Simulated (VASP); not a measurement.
Runs of VASP 6.6.1 on HgTe. It takes space group P3_121 (No. 152, trigonal). The conventional cell has a = 4.655 Å, b = 4.655 Å, c = 10.423 Å, α = 90.00°, β = 90.00°, γ = 120.00°. Within 3.7 Å of Hg (site symmetry 2) lie 6 Te at 2.72 to 3.69 Å. Within 3.7 Å of Te (site symmetry 2) lie 6 Hg at 2.72 to 3.69 Å. 

| k mesh | gap on the mesh (eV) | pressure (GPa) | largest force (eV/Å) |
| --- | --- | --- | --- |
| 1 × 1 × 1 | - | (a) | 0.55 |
| 6 × 6 × 4 | 0.63 | 1.2 | 0.18 |
| 3 × 3 × 1 | 0.79 | 1.7 | 0.16 |
| 3 × 3 × 2 | (b) | 1.4 | 0.18 |
| 6 × 6 × 2 | 0.63 | 1.2 | 0.17 |

Alike in all rows: task single point; level PBE; potentials or basis VASP PAW PBE potentials, release 64 (Hg, Te); no spin polarisation; cell as given; cutoff (eV) 520; smearing gaussian 0.02 eV.

Problem. Estimate the missing entries.

Solution. (a) 18.5; (b) 0.62.

Caveats: some runs use coarse meshes; spin-orbit coupling is left out, which moves the levels of the heavy elements; an odd mesh through Γ misses points on the zone boundary, where band edges can lie (at least some runs).

A k mesh can miss the band edges, and the runs leave out spin-orbit coupling on Hg, Te.

Run times: 5 timed runs behind this (PBE single point; inputs of 6 atoms) took 22 s to 5.5 min of wall time each (median 93 s), on one MPI rank of Intel Xeon 8259CL. Launch command of the longest: `mpirun -np 1 vasp_std > vasp.out`. The hosts were shared with other jobs, which can slow a run.
